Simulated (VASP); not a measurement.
# CdS (P3m1) in VASP: settings compared, part 2 of 2

VASP 6.6.1. The steps go on from the part before.

### 4 Single point, B3LYP

Input file POSCAR:

```
CdS
1.0
    4.2611700000      0.0000000000      0.0000000000
   -2.1305850000      3.6902814698      0.0000000000
    0.0000000000      0.0000000000      5.8041730000
Cd S
1 1
Direct
    0.0000000000      0.0000000000      0.4426920000
    0.6666666667      0.3333333333      0.4343080000
```

Input file INCAR.step1:

```
ALGO = Normal
EDIFF = 1E-5
ENCUT = 400
GGA = PE
GGA_COMPAT = F
ISIF = 2
ISMEAR = 0
LASPH = T
LCHARG = F
LREAL = F
LWAVE = T
NBANDS = 16
NELM = 120
PREC = Accurate
SIGMA = 0.01
```

Input file INCAR.step2:

```
AEXX = 0.2
AGGAC = 0.81
AGGAX = 0.72
ALDAC = 0.19
ALGO = Normal
EDIFF = 1E-6
ENCUT = 400
GGA = B3
GGA_COMPAT = F
ISIF = 2
ISMEAR = 0
ISTART = 1
LASPH = T
LCHARG = F
LHFCALC = T
LREAL = F
LWAVE = F
NBANDS = 16
NELM = 120
PREC = Accurate
PRECFOCK = Normal
SIGMA = 0.01
```

Input file KPOINTS:

```
k-points
0
Gamma
  6 6 2
```

Potentials or basis: VASP PAW PBE potentials, release 64 (Cd, S).

Command:

```sh
> cat potpaw_PBE.64/Cd/POTCAR potpaw_PBE.64/S/POTCAR > POTCAR
> cp INCAR.step1 INCAR
> mpirun -np 1 vasp_std > vasp.out
> cp INCAR.step2 INCAR
> mpirun -np 1 vasp_std > vasp.out
```

OUTCAR:

```text
AEXX = 0.2
   EDIFF = 1E-6
   ENCUT = 400
   GGA = B3
   ISIF = 2
   ISMEAR = 0
   ISTART = 1
   LASPH = T
   LHFCALC = T
   LREAL = F
   NELM = 120
   PREC = Accurate
   PRECFOCK = Normal

 ion  position               nearest neighbor table
   1  0.000  0.000  0.443-   2 2.46   2 2.46   2 2.46
   2  0.667  0.333  0.434-   1 2.46   1 2.46   1 2.46

  LATTYP: Found a hexagonal cell.
 ALAT       =     4.2611700000
 C/A-ratio  =     1.3621078248

  Lattice vectors:

 A1 = (   4.2611700000,   0.0000000000,   0.0000000000)
 A2 = (  -2.1305850000,   3.6902814698,   0.0000000000)
 A3 = (   0.0000000000,   0.0000000000,   5.8041730000)

Analysis of symmetry for initial positions (statically):
=====================================================================
 Subroutine PRICEL returns:
 Original cell was already a primitive cell.

 Routine SETGRP: Setting up the symmetry group for a
 hexagonal supercell.

 Subroutine GETGRP returns: Found  6 space group operations
[... 158 lines left out ...]
  ---------------------------------------------------
  free energy    TOTEN  =        -6.52818721 eV

  energy without entropy =       -6.52818721  energy(sigma->0) =       -6.52818721

 E-fermi :  -2.6604     XC(G=0):  -4.9728

 val. band max:       -2.7493976329   @ k =   0.0000   0.0000   0.5000
 cond. band min:      -0.0743307795   @ k =   0.0000   0.0000   0.0000
 fundamental gap:      2.6750668533
 Fermi energy:        -2.6603532795

 k-point     1 :       0.0000    0.0000    0.0000
  band No.  band energies     occupation
      1     -15.3618      2.00000
      2     -11.3888      2.00000
      3     -11.3888      2.00000
      4     -10.9267      2.00000
      5     -10.9267      2.00000
      6     -10.6901      2.00000
[... 243 lines left out ...]
      3     -11.0823      2.00000
      4     -11.0240      2.00000
      5     -10.9648      2.00000
      6     -10.2965      2.00000
[... 8 lines left out ...]
     15       7.8029      0.00000
     16       9.5260      0.00000

------------------------ aborting loop because EDIFF is reached ----------------------------------------

  FORCE on cell =-STRESS in cart. coord.  units (eV):
  Direction    XX          YY          ZZ          XY          YZ          ZX
  --------------------------------------------------------------------------------------
  -------------------------------------------------------------------------------------
  Total        0.2327738      0.2327738     -0.1067757     -0.0000000      0.0000000     -0.0000000
  in kB        4.0861663      4.0861663     -1.8743650     -0.0000000      0.0000000     -0.0000000
  external PRESSURE =       2.0993225 kB  Pullay stress =       0.0000000 kB

 VOLUME and BASIS-vectors are now :
 -----------------------------------------------------------------------------
  energy-cutoff  :      400.00
  volume of cell :       91.27
      direct lattice vectors                 reciprocal lattice vectors
     4.261170000  0.000000000  0.000000000     0.234677330  0.135491020  0.000000000
    -2.130585000  3.690281470  0.000000000     0.000000000  0.270982040  0.000000000
     0.000000000  0.000000000  5.804173000     0.000000000  0.000000000  0.172289834

 POSITION                                       TOTAL-FORCE (eV/Angst)
 -----------------------------------------------------------------------------------
      0.00000      0.00000      2.56946         0.000000     -0.000000     -0.003444
      2.13059      1.23009      2.52080        -0.000000      0.000000      0.003444
 -----------------------------------------------------------------------------------
    total drift:                                0.000028     -0.000014      0.000052

  FREE ENERGIE OF THE ION-ELECTRON SYSTEM (eV)
  ---------------------------------------------------
  free  energy   TOTEN  =        -6.5281872064 eV

  energy  without entropy=       -6.5281872064  energy(sigma->0) =       -6.52818721
```

OSZICAR.step1:

```text
N       E                     dE             d eps       ncg     rms          rms(c)
DAV:   1     0.933402474664E+02    0.93340E+02   -0.68432E+03   448   0.755E+02
DAV:   2    -0.176734394388E+01   -0.95108E+02   -0.90313E+02   552   0.216E+02
DAV:   3    -0.638846060681E+01   -0.46211E+01   -0.46054E+01   552   0.494E+01
DAV:   4    -0.643331907636E+01   -0.44858E-01   -0.44852E-01   560   0.456E+00
DAV:   5    -0.643420539548E+01   -0.88632E-03   -0.88627E-03   552   0.603E-01    0.755E+00
DAV:   6    -0.567969481991E+01    0.75451E+00   -0.13294E+00   632   0.125E+01    0.598E+00
DAV:   7    -0.564327306602E+01    0.36422E-01   -0.28585E-01   504   0.348E+00    0.290E+00
DAV:   8    -0.564184362459E+01    0.14294E-02   -0.27683E-02   528   0.197E+00    0.309E-01
DAV:   9    -0.564163456270E+01    0.20906E-03   -0.32988E-03   544   0.728E-01    0.124E-01
DAV:  10    -0.564201776401E+01   -0.38320E-03   -0.40474E-04   472   0.148E-01    0.108E-01
DAV:  11    -0.564227556710E+01   -0.25780E-03   -0.31458E-04   480   0.117E-01    0.480E-02
DAV:  12    -0.564226514127E+01    0.10426E-04   -0.29978E-05   568   0.624E-02    0.110E-02
DAV:  13    -0.564226668596E+01   -0.15447E-05   -0.42036E-06   368   0.127E-02
   1 F= -.56422667E+01 E0= -.56422667E+01  d E =-.133617E-24
```

Wall time 5 min (1 thread of Intel Xeon 6975P-C (Granite Rapids), shared host); peak memory 0.19 GiB.

Results:

* Free energy: -6.5282 eV
* Pressure: 0.2 GPa
* Largest force: 0.003 eV/Å
* Band gap on the k mesh: 2.68 eV

Forces on the atoms (eV/Å):
```
Cd   0.000  0.000 -0.003
S    0.000  0.000  0.003
```

Caveat: the k points lie up to 0.54 Å⁻¹ apart; the PAW data sets were made with another functional, which shifts forces and pressure a little. A k mesh can miss the band edges.
